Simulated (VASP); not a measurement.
# Ga (I4/mmm) in VASP: settings compared

The runs below take Ga through vibrations by perturbation theory, elastic constants, with PBEsol, LDA, PBE.

Program: VASP 6.6.1. These are calculated values, not measurements. Logs are shortened: lines on timing, memory, paths and dates and some standing lists are left out, and cuts for length are marked.

### 1 The cell of the first run

It takes space group I4/mmm (No. 139, tetragonal). The conventional cell has a = 2.769 Å, b = 2.769 Å, c = 4.622 Å, α = 90.00°, β = 90.00°, γ = 90.00°. Ga (site symmetry 4/mmm) has 12 Ga at 2.77 to 3.03 Å within 3.6 Å.

### 2 Vibrations by perturbation theory, PBEsol

Input file INCAR:

```
SYSTEM = Ga
  PREC = Accurate
  ENCUT = 520
  EDIFF = 1E-8
  ISMEAR = -1
  SIGMA = 0.05
  LREAL = .FALSE.
  LASPH = .TRUE.
  NELM = 60
  ALGO = Normal
  ISIF = 2
  LWAVE = .FALSE.
  LCHARG = .FALSE.
  GGA = PS
  IBRION = 8
  NSW = 1
```

Input file KPOINTS:

```
regular mesh
0
G
  10 10 10
  0 0 0
```

Input file POSCAR:

```
Ga
1.0
   -1.3843987196      1.3843987196      2.3112238365
    1.3843987196     -1.3843987196      2.3112238365
    1.3843987196      1.3843987196     -2.3112238365
Ga
1
Direct
    0.0000000000      0.0000000000      0.0000000000
```

Potentials or basis: VASP PAW PBE potentials, release 64 (Ga_d).

On the command line:

```bash
cat potpaw_PBE.64/Ga_d/POTCAR > POTCAR
mpirun -np 1 vasp_std > vasp.out
```

OUTCAR:

```text
SYSTEM = Ga
   PREC = Accurate
   ENCUT = 520
   EDIFF = 1E-8
   ISMEAR = -1
   LREAL = .FALSE.
   LASPH = .TRUE.
   NELM = 60
   ISIF = 2
   GGA = PS
   IBRION = 8
   NSW = 1

 ion  position               nearest neighbor table
   1  0.000  0.000  0.000-

  LATTYP: Found a body centered tetragonal cell.
 ALAT       =     2.7687974392
 C/A-ratio  =     1.6694784557

  Lattice vectors:

 A1 = (  -1.3843987196,   1.3843987196,   2.3112238365)
 A2 = (   1.3843987196,  -1.3843987196,   2.3112238365)
 A3 = (   1.3843987196,   1.3843987196,  -2.3112238365)

Analysis of symmetry for initial positions (statically):
=====================================================================
 Subroutine PRICEL returns:
 Original cell was already a primitive cell.

 Routine SETGRP: Setting up the symmetry group for a
 body centered tetragonal supercell.

 Subroutine GETGRP returns: Found 16 space group operations
 (whereof 16 operations were pure point group operations)
 out of a pool of 16 trial point group operations.

The static configuration has the point symmetry D_4h.

Analysis of symmetry for dynamics (positions and initial velocities):
=====================================================================
 Subroutine PRICEL returns:
 Original cell was already a primitive cell.

 Routine SETGRP: Setting up the symmetry group for a
 body centered tetragonal supercell.

 Subroutine GETGRP returns: Found 16 space group operations
 (whereof 16 operations were pure point group operations)
 out of a pool of 16 trial point group operations.

The dynamic configuration has the point symmetry D_4h.

 Subroutine INISYM returns: Found 16 space group operations
 (whereof 16 operations are pure point group operations),
 and found     1 'primitive' translations

----------------------------------------------------------------------------------------

                                     Primitive cell

  volume of cell :      17.7184

  direct lattice vectors                    reciprocal lattice vectors
    -1.384398720  1.384398720  2.311223836     0.000000000  0.361167627  0.216335602
     1.384398720 -1.384398720  2.311223836     0.361167627  0.000000000  0.216335602
     1.384398720  1.384398720 -2.311223836     0.361167627  0.361167627  0.000000000

  length of vectors
     3.029005654  3.029005654  3.029005654     0.421002550  0.421002550  0.510768156

  position of ions in fractional coordinates (direct lattice)
     0.000000000  0.000000000  0.000000000

  ion indices of the primitive-cell ions
   primitive index   ion index
                 1           1

----------------------------------------------------------------------------------------

 KPOINTS: regular mesh

Automatic generation of k-mesh.
 Grid dimensions read from file:
 generate k-points for:   10   10   10

 Generating k-lattice:

  Cartesian coordinates                     Fractional coordinates (reciprocal lattice)
     0.000000000  0.036116763  0.021633560     0.100000000  0.000000000 -0.000000000
     0.036116763  0.000000000  0.021633560     0.000000000  0.100000000 -0.000000000
     0.036116763  0.036116763  0.000000000     0.000000000  0.000000000  0.100000000

  Length of vectors
     0.042100255  0.042100255  0.051076816

  Shift w.r.t. Gamma in fractional coordinates (k-lattice)
     0.000000000  0.000000000  0.000000000

 Subroutine IBZKPT returns following result:
 ===========================================

 Found    102 irreducible k-points:

[... 67 lines left out ...]
  Fermi-wavevector in a.u.,A,eV,Ry     =   1.476549  2.790273 29.663375  2.180197
  Thomas-Fermi vector in A             =   2.591062
   LORBIT       =      0    0 simple, 1 ext, 2 COOP (PROOUT), +10 PAW based schemes
   GGA     = PS    functional components
   LHFCALC =     F    Hartree Fock is set to
   AEXX    =    0.0000 exact exchange contribution
   IVDW    =     0    specifies the selected vdW correction
   LEPSILON=     F    determine dielectric tensor
   LRPA    =     F    only Hartree local field effects (RPA)
 non-spin polarized calculation
  energy-cutoff  :      520.00
  volume of cell :       17.72
 maximum number of plane-waves:       492
   NGX = 11   NGY = 11   NGZ = 11

--------------------------------------- Ionic step        1  -------------------------------------------

 number of electron      12.9999997 magnetization

 Free energy of the ion-electron system (eV)
  ---------------------------------------------------
  ext. energy  EPLUGINS =         0.00000000
  ---------------------------------------------------
  free energy    TOTEN  =        -3.32792615 eV

  energy without entropy =       -3.32425665  energy(sigma->0) =       -3.32609140

 E-fermi :   5.9429     XC(G=0): -11.4671

 val. band max:        5.9419089345   @ k =   0.5000   0.5000   0.2000
 cond. band min:       6.0666419223   @ k =   0.4000   0.3000   0.1000
 fundamental gap:      0.1247329878
 Fermi energy:         5.9428672245

 k-point     1 :       0.0000    0.0000    0.0000
  band No.  band energies     occupation
      1      -9.0420      2.00000
      2      -8.8828      2.00000
      3      -8.8466      2.00000
      4      -8.8466      2.00000
      5      -8.6810      2.00000
      6      -5.5504      2.00000
      7      18.6669      0.00000
      8      18.9798      0.00000
      9      18.9798      0.00000
     10      22.3702      0.00000
[... 287 lines left out ...]
 k-point    24 :       0.4000    0.3000    0.0000
  band No.  band energies     occupation
      1      -8.9978      2.00000
      2      -8.9113      2.00000
      3      -8.7765      2.00000
      4      -8.7619      2.00000
      5      -8.6491      2.00000
      6       2.8819      2.00000
      7       4.4159      2.00000
      8       8.3436      0.00000
      9      11.4950      0.00000
     10      16.1163      0.00000

 [... further k-points ...]

------------------------ aborting loop because EDIFF is reached ----------------------------------------

  FORCE on cell =-STRESS in cart. coord.  units (eV):
  Direction    XX          YY          ZZ          XY          YZ          ZX
  --------------------------------------------------------------------------------------
  -------------------------------------------------------------------------------------
  Total        0.1554335      0.1554335     -0.2435456      0.0000000     -0.0000000      0.0000000
  in kB       14.0550038     14.0550038    -22.0224973      0.0000000     -0.0000000      0.0000000
  external PRESSURE =       2.0291701 kB  Pullay stress =       0.0000000 kB

 VOLUME and BASIS-vectors are now :
 -----------------------------------------------------------------------------
  energy-cutoff  :      520.00
  volume of cell :       17.72
      direct lattice vectors                 reciprocal lattice vectors
    -1.384398720  1.384398720  2.311223836     0.000000000  0.361167627  0.216335602
     1.384398720 -1.384398720  2.311223836     0.361167627  0.000000000  0.216335602
     1.384398720  1.384398720 -2.311223836     0.361167627  0.361167627  0.000000000

 POSITION                                       TOTAL-FORCE (eV/Angst)
 -----------------------------------------------------------------------------------
      0.00000      0.00000      0.00000         0.000000      0.000000      0.000000
 -----------------------------------------------------------------------------------
    total drift:                                0.000000      0.000000     -0.000000

  FREE ENERGIE OF THE ION-ELECTRON SYSTEM (eV)
  ---------------------------------------------------
  free  energy   TOTEN  =        -3.3279261495 eV

  energy  without entropy=       -3.3242566513  energy(sigma->0) =       -3.32609140

[... ionic steps 2 to 3 ...]

--------------------------------------- Ionic step        4  -------------------------------------------

------------------------ aborting loop because EDIFF is reached ----------------------------------------

[... ionic steps 5 to 5 ...]

--------------------------------------- Ionic step        6  -------------------------------------------

 Free energy of the ion-electron system (eV)
  ---------------------------------------------------
  ---------------------------------------------------
  free energy    TOTEN  =        -0.15609575 eV

  energy without entropy =       -0.15609575

------------------------ aborting loop because EDIFF is reached ----------------------------------------

 INTERNAL STRAIN TENSOR  FOR ION    1  DIRECTION 3   (eV/Angst):
 -----------------------------------------------------------------------------
    -0.00310  0.00000  0.00000
     0.00000 -0.00310  0.00000
     0.00000 -0.00000  0.01127

 INTERNAL STRAIN TENSOR FOR ION    1 for displacements in x,y,z  (eV/Angst):
          X           Y           Z          XY          YZ          ZX
  --------------------------------------------------------------------------------
  x     0.00000     0.00000     0.00000     0.00000     0.00000     0.00000
  y     0.00000     0.00000     0.00000     0.00000     0.00000     0.00000
  z     0.00000     0.00000     0.00000     0.00000     0.00000     0.00000

 SECOND DERIVATIVES (NOT SYMMETRIZED)
 ------------------------------------
               1X          1Y          1Z
  1X     0.021956    0.000000    0.000000
  1Y     0.000000    0.021956    0.000000
  1Z     0.000000    0.000000    0.025595

 Eigenvectors and eigenvalues of the dynamical matrix
 ----------------------------------------------------

   1 f/i=    0.277418 THz     1.743071 2PiTHz    9.253683 cm-1     1.147310 meV
             X         Y         Z           dx          dy          dz
      0.000000  0.000000  0.000000     1.000000    0.000000    0.000000

   2 f/i=    0.277418 THz     1.743071 2PiTHz    9.253683 cm-1     1.147310 meV
             X         Y         Z           dx          dy          dz
      0.000000  0.000000  0.000000     0.000000    1.000000    0.000000

   3 f/i=    0.299531 THz     1.882008 2PiTHz    9.991275 cm-1     1.238760 meV
             X         Y         Z           dx          dy          dz
      0.000000  0.000000  0.000000     0.000000    0.000000    1.000000

--------------------------------------------------------------------------------------------------------

 ELASTIC MODULI CONTR FROM IONIC RELAXATION (kBar)
 Direction    XX          YY          ZZ          XY          YZ          ZX
 --------------------------------------------------------------------------------
 XX           0.0000      0.0000      0.0000      0.0000      0.0000      0.0000
 YY           0.0000      0.0000      0.0000      0.0000      0.0000      0.0000
 ZZ           0.0000      0.0000      0.0000      0.0000      0.0000      0.0000
 XY           0.0000      0.0000      0.0000      0.0000      0.0000      0.0000
 YZ           0.0000      0.0000      0.0000      0.0000      0.0000      0.0000
 ZX           0.0000      0.0000      0.0000      0.0000      0.0000      0.0000
 --------------------------------------------------------------------------------
```

Wall time 52 s (1 thread of Intel Xeon Platinum 8488C (Sapphire Rapids), shared host); peak memory 0.19 GiB.

Caveat: the PAW data sets were made with another functional, which shifts forces and pressure a little.

### 3 Elastic constants, LDA

Input file INCAR:

```
  ALGO = Normal
  EDIFF = 1E-8
  ENCUT = 600
  GGA = CA
  IBRION = 6
  ISIF = 3
  ISMEAR = -1
  LASPH = True
  LCHARG = False
  LREAL = False
  LWAVE = False
  NELM = 60
  NFREE = 2
  NSW = 1
  POTIM = 0.015
  PREC = Accurate
  SIGMA = 0.05
```

Input file KPOINTS:

```
k-points
0
Gamma
  10 10 10
```

POSCAR is that of step 2.

Potentials or basis: VASP PAW LDA potentials, release 64 (Ga_d).

On the command line:

```bash
cat potpaw_LDA.64/Ga_d/POTCAR > POTCAR
mpirun -np 1 vasp_std > vasp.out
```

It took 2.8 min on 1 thread of Intel Xeon Platinum 8488C (Sapphire Rapids), shared host; peak memory 0.24 GiB.

Results (log left out):

- Voigt bulk modulus: 57 GPa

Elastic tensor in Voigt notation (GPa, in the Cartesian axes of the cell as first typed):
```
 81  76  28   0   0   0
 76  81  28   0   0   0
 28  28  85   0   0   0
  0   0   0 -45   0   0
  0   0   0   0 -45   0
  0   0   0   0   0 -11
```

Clamped-ion elastic tensor (GPa):
```
 81  76  28   0   0   0
 76  81  28   0   0   0
 28  28  85   0   0   0
  0   0   0 -45   0   0
  0   0   0   0 -45   0
  0   0   0   0   0 -11
```

On the elastic constants: the pressures along x, y and z are −0.93, −0.93 and −3.9 GPa, from OUTCAR's first "in kB" line. That line isn't among those quoted here. VASP's IBRION = 6 tables leave the pressure out of the nine constants of the upper-left block (C11, C12, …, C33). This is a convention, and it matters only for a stressed cell: the moduli and the test of stability need the slopes of stress against strain, which include it. So each of those nine had the mean of the pressures along its two axes added, and the others, such as C44, are unchanged. For a stress that isn't hydrostatic this is approximate, and the constants may still be off by about 3 GPa. That makes C11 81 GPa in place of 82, and the Voigt bulk modulus 57 GPa in place of 59.

Caveat: the cell is under stress, which shifts elastic constants; the elastic tensor has a negative eigenvalue, so either the cell is unstable as it stands or the mesh is too thin.

### 4 Elastic constants, PBE

Input file INCAR:

```
SYSTEM = Ga
PREC     = Accurate       ! precision mode
ENCUT    = 600            ! plane-wave cutoff, eV
EDIFF    = 1E-8           ! SCF threshold, eV
ISMEAR   = -1             ! smearing method
SIGMA    = 0.05           ! smearing width, eV
LREAL    = .FALSE.        ! projectors in reciprocal space
LASPH    = .TRUE.         ! aspherical terms in the spheres
NELM     = 100            ! most SCF steps
ALGO     = Normal         ! electronic algorithm
ISIF     = 3              ! what is computed and relaxed
LWAVE    = .FALSE.        ! write WAVECAR
LCHARG   = .FALSE.        ! write CHGCAR
GGA      = PE             ! functional
IBRION   = 6              ! ionic algorithm
NFREE    = 2            
POTIM    = 0.015          ! step
NSW      = 1              ! ionic steps
```

Input file KPOINTS:

```
regular mesh
0
G
  10 10 10
  0 0 0
```

POSCAR is that of step 3.

Potentials or basis: VASP PAW PBE potentials, release 64 (Ga_d).

On the command line:

```bash
cat potpaw_PBE.64/Ga_d/POTCAR > POTCAR
mpirun -np 1 vasp_std > vasp.out
```

Wall time 3.1 min (1 thread of Intel Xeon Platinum 8488C (Sapphire Rapids), shared host); peak memory 0.24 GiB.

Results (log left out):

| Property | Result |
| --- | --- |
| Voigt bulk modulus | 69 GPa |

Elastic tensor in Voigt notation (GPa, in the Cartesian axes of the cell as first typed):
```
108  79  36   0   0   0
 79 108  36   0   0   0
 36  36 102   0   0   0
  0   0   0 -35   0   0
  0   0   0   0 -35   0
  0   0   0   0   0  -9
```

Clamped-ion elastic tensor (GPa):
```
108  79  36   0   0   0
 79 108  36   0   0   0
 36  36 102   0   0   0
  0   0   0 -35   0   0
  0   0   0   0 -35   0
  0   0   0   0   0  -9
```

On the elastic constants: here the pressures along x, y and z are 5.3, 5.3 and 1.4 GPa, so each of the nine constants of the upper-left block (C11, C12, …, C33) had the mean of the pressures along its two axes added. For a stress that isn't hydrostatic this is approximate, and the constants may still be off by about 3.9 GPa. That makes C11 108 GPa in place of 102, and the Voigt bulk modulus 69 GPa in place of 65.

Caveat: the cell is under stress, which shifts elastic constants; the elastic tensor has a negative eigenvalue, so either the cell is unstable as it stands or the mesh is too thin.

### 5 Elastic constants, PBEsol

Input file INCAR:

```
  PREC = Accurate
  ENCUT = 600
  EDIFF = 1E-8
  ISMEAR = -1
  SIGMA = 0.05
  LREAL = F
  LASPH = T
  NELM = 80
  ALGO = Normal
  ISIF = 3
  LWAVE = F
  LCHARG = F
  GGA = PS
  NBANDS = 12
  IBRION = 6
  NFREE = 2
  POTIM = 0.015
  NSW = 1
```

Input file KPOINTS:

```
Automatic mesh
0
Gamma
  10 10 10
```

POSCAR is that of step 4.

On the command line:

```bash
cat potpaw_PBE.64/Ga_d/POTCAR > POTCAR
mpirun -np 1 vasp_std > vasp.out
```

Wall time 3.5 min (1 thread of Intel Xeon Platinum 8488C (Sapphire Rapids), shared host); peak memory 0.26 GiB.

It converged, with:

| Property | Result |
| --- | --- |
| Voigt bulk modulus | 62 GPa |

Elastic tensor in Voigt notation (GPa, in the Cartesian axes of the cell as first typed):
```
 96  75  31   0   0   0
 75  96  31   0   0   0
 31  31  94   0   0   0
  0   0   0 -37   0   0
  0   0   0   0 -37   0
  0   0   0   0   0  -9
```

Clamped-ion elastic tensor (GPa):
```
 96  75  31   0   0   0
 75  96  31   0   0   0
 31  31  94   0   0   0
  0   0   0 -37   0   0
  0   0   0   0 -37   0
  0   0   0   0   0  -9
```

On the elastic constants: here the pressures along x, y and z are 1.4, 1.4 and −2.3 GPa, so each of the nine constants of the upper-left block (C11, C12, …, C33) had the mean of the pressures along its two axes added. For a stress that isn't hydrostatic this is approximate, and the constants may still be off by about 3.6 GPa. That makes C11 96 GPa in place of 95.

Caveat: the elastic tensor has a negative eigenvalue, so either the cell is unstable as it stands or the mesh is too thin; the PAW data sets were made with another functional, which shifts forces and pressure a little.
